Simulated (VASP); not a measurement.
# Pb (Fm-3m) in VASP: single point with PBE+D3(BJ)

Aim: the single point of Pb with PBE+D3(BJ).

Program: VASP 6.6.1. These are calculated values, not measurements. Logs are shortened: lines on timing, memory, paths and dates and some standing lists are left out, and cuts for length are marked.

**1. The cell of the first run**

It takes space group Fm-3m (No. 225, cubic). The conventional cell has a = 4.959 Å, b = 4.959 Å, c = 4.959 Å, α = 90.00°, β = 90.00°, γ = 90.00°. Within 4.6 Å of Pb (site symmetry m-3m) lie 12 Pb at 3.51 Å.

**2. Single point, PBE+D3(BJ)**

INCAR reads:

```
SYSTEM = Pb
PREC = Accurate
ENCUT = 500
EDIFF = 1E-6
ISMEAR = 0
SIGMA = 0.1
LREAL = .False.
LASPH = .True.
NELM = 120
ALGO = Normal
ISIF = 2
LWAVE = .False.
LCHARG = .False.
GGA = PE
IVDW = 12
NBANDS = 13
GGA_COMPAT = .False.
```

KPOINTS reads:

```
Automatic mesh
0
Gamma
  14 14 14
  0 0 0
```

POSCAR reads:

```
Pb
1.0
    0.0000000000      2.4796423424      2.4796423424
    2.4796423424      0.0000000000      2.4796423424
    2.4796423424      2.4796423424      0.0000000000
Pb
1
Direct
    0.0000000000      0.0000000000      0.0000000000
```

Potentials or basis: VASP PAW PBE potentials, release 64 (Pb_d).

Launch:

```
$ cat potpaw_PBE.64/Pb_d/POTCAR > POTCAR
$ mpirun -np 1 vasp_std > vasp.out
```

OUTCAR:

```text
SYSTEM = Pb
   PREC = Accurate
   ENCUT = 500
   EDIFF = 1E-6
   ISMEAR = 0
   LREAL = .False.
   LASPH = .True.
   NELM = 120
   ISIF = 2
   GGA = PE
   IVDW = 12
 IVDW          = 12

 ion  position               nearest neighbor table
   1  0.000  0.000  0.000-

  LATTYP: Found a face centered cubic cell.
 ALAT       =     4.9592846848

  Lattice vectors:

 A1 = (   0.0000000000,   2.4796423424,   2.4796423424)
 A2 = (   2.4796423424,   0.0000000000,   2.4796423424)
 A3 = (   2.4796423424,   2.4796423424,   0.0000000000)

Analysis of symmetry for initial positions (statically):
=====================================================================
 Subroutine PRICEL returns:
 Original cell was already a primitive cell.

 Routine SETGRP: Setting up the symmetry group for a
 face centered cubic supercell.

 Subroutine GETGRP returns: Found 48 space group operations
 (whereof 48 operations were pure point group operations)
 out of a pool of 48 trial point group operations.

The static configuration has the point symmetry O_h .

Analysis of symmetry for dynamics (positions and initial velocities):
=====================================================================
 Subroutine PRICEL returns:
 Original cell was already a primitive cell.

 Routine SETGRP: Setting up the symmetry group for a
 face centered cubic supercell.

 Subroutine GETGRP returns: Found 48 space group operations
 (whereof 48 operations were pure point group operations)
 out of a pool of 48 trial point group operations.

The dynamic configuration has the point symmetry O_h .

 Subroutine INISYM returns: Found 48 space group operations
 (whereof 48 operations are pure point group operations),
 and found     1 'primitive' translations

----------------------------------------------------------------------------------------

                                     Primitive cell

  volume of cell :      30.4928

  direct lattice vectors                    reciprocal lattice vectors
     0.000000000  2.479642342  2.479642342    -0.201641983  0.201641983  0.201641983
     2.479642342  0.000000000  2.479642342     0.201641983 -0.201641983  0.201641983
     2.479642342  2.479642342  0.000000000     0.201641983  0.201641983 -0.201641983

  length of vectors
     3.506743830  3.506743830  3.506743830     0.349254160  0.349254160  0.349254160

  position of ions in fractional coordinates (direct lattice)
     0.000000000  0.000000000  0.000000000

  ion indices of the primitive-cell ions
   primitive index   ion index
                 1           1

----------------------------------------------------------------------------------------

 KPOINTS: Automatic mesh

[... 81 lines left out ...]
   EFERMI =   0.00;   METHOD = LEGACY
   ISMEAR =     0;   SIGMA  =   0.10  broadening in eV -4-tet -1-fermi 0-gaus
   EFERMI_NEDOS =   21; number of points for ismear=-14 and -15
   IALGO  =     38    algorithm
   IMIX   =      4    mixing-type and parameters
     AMIX     =   0.40;   BMIX     =  1.00
     AMIX_MAG =   1.60;   BMIX_MAG =  1.00
  volume/ion in A,a.u.               =      30.49       205.78
  Fermi-wavevector in a.u.,A,eV,Ry     =   1.262947  2.386624 21.701771  1.595035
  Thomas-Fermi vector in A             =   2.396329
   LORBIT       =      0    0 simple, 1 ext, 2 COOP (PROOUT), +10 PAW based schemes
   GGA     = PE    functional components
   LHFCALC =     F    Hartree Fock is set to
   AEXX    =    0.0000 exact exchange contribution
   IVDW    =    12    specifies the selected vdW correction
   LEPSILON=     F    determine dielectric tensor
   LRPA    =     F    only Hartree local field effects (RPA)
 non-spin polarized calculation
 Gauss-broadening in eV      SIGMA  =   0.10
  energy-cutoff  :      500.00
  volume of cell :       30.49
 maximum number of plane-waves:       785
 NGX is ok and might be reduce to    28

 number of electron      14.0000000 magnetization

 Free energy of the ion-electron system (eV)
  ---------------------------------------------------
  ext. energy  EPLUGINS =         0.00000000
  ---------------------------------------------------
  free energy    TOTEN  =        -3.55889424 eV

  energy without entropy =       -3.55672716  energy(sigma->0) =       -3.55781070

 E-fermi :   7.2550     XC(G=0): -10.1580

 val. band max:        7.1139205069   @ k =   0.3571   0.1429   0.0714
 cond. band min:       7.2566421826   @ k =   0.3571   0.2143   0.0000
 fundamental gap:      0.1427216757
 Fermi energy:         7.2550318055

 k-point     1 :       0.0000    0.0000    0.0000
  band No.  band energies     occupation
      1      -9.8485      2.00000
      2      -9.8485      2.00000
      3      -9.8485      2.00000
      4      -9.7109      2.00000
      5      -9.7109      2.00000
      6      -4.4969      2.00000
      7      14.5936      0.00000
      8      14.5936      0.00000
      9      14.5936      0.00000
     10      16.9791      0.00000
     11      18.4877      0.00000
     12      19.6627      0.00000
     13      19.6627      0.00000
[... 354 lines left out ...]
  band No.  band energies     occupation
      1      -9.8887      2.00000
      2      -9.7917      2.00000
      3      -9.7639      2.00000
      4      -9.7227      2.00000
      5      -9.6428      2.00000
      6      -3.0733      2.00000
      7       8.4514      0.00000
      8      11.9250      0.00000
      9      12.1646      0.00000
     10      15.6380      0.00000
     11      17.2272      0.00000
     12      20.9176      0.00000
     13      21.6015      0.00000

 [... further k-points ...]

------------------------ aborting loop because EDIFF is reached ----------------------------------------

 Edisp (eV)   -0.40733

 E8    (eV) :    -0.2065

  FORCE on cell =-STRESS in cart. coord.  units (eV):
  Direction    XX          YY          ZZ          XY          YZ          ZX
  --------------------------------------------------------------------------------------
  -------------------------------------------------------------------------------------
  Total      -0.01198    -0.01198    -0.01198    -0.00000    -0.00000     0.00000
  in kB      -0.62939    -0.62939    -0.62939    -0.00000    -0.00000     0.00000
  external pressure =       -0.63 kB  Pullay stress =        0.00 kB

 VOLUME and BASIS-vectors are now :
 -----------------------------------------------------------------------------
  energy-cutoff  :      500.00
  volume of cell :       30.49
      direct lattice vectors                 reciprocal lattice vectors
     0.000000000  2.479642342  2.479642342    -0.201641983  0.201641983  0.201641983
     2.479642342  0.000000000  2.479642342     0.201641983 -0.201641983  0.201641983
     2.479642342  2.479642342  0.000000000     0.201641983  0.201641983 -0.201641983

 POSITION                                       TOTAL-FORCE (eV/Angst)
 -----------------------------------------------------------------------------------
      0.00000      0.00000      0.00000         0.000000      0.000000     -0.000000
 -----------------------------------------------------------------------------------
    total drift:                               -0.000000     -0.000000     -0.000000

  FREE ENERGIE OF THE ION-ELECTRON SYSTEM (eV)
  ---------------------------------------------------
  free  energy   TOTEN  =        -3.9662265955 eV

  energy  without entropy=       -3.9640595111  energy(sigma->0) =       -3.96514305
```

Wall time 24 s (1 thread of Intel Xeon 8481C, shared host); peak memory 0.19 GiB.

What came out:

```
Free energy                : -3.9662 eV
Pressure                   : -0.1 GPa
Band gap on the k mesh     : zero (bands 7 and 8 overlap by 8.92 eV)
Dispersion energy per atom : -0.407 eV
```

Caveat: spin-orbit coupling is left out, which moves the levels of the heavy elements.

The gap in the log of VASP goes by the Fermi energy; the results here count the filled bands.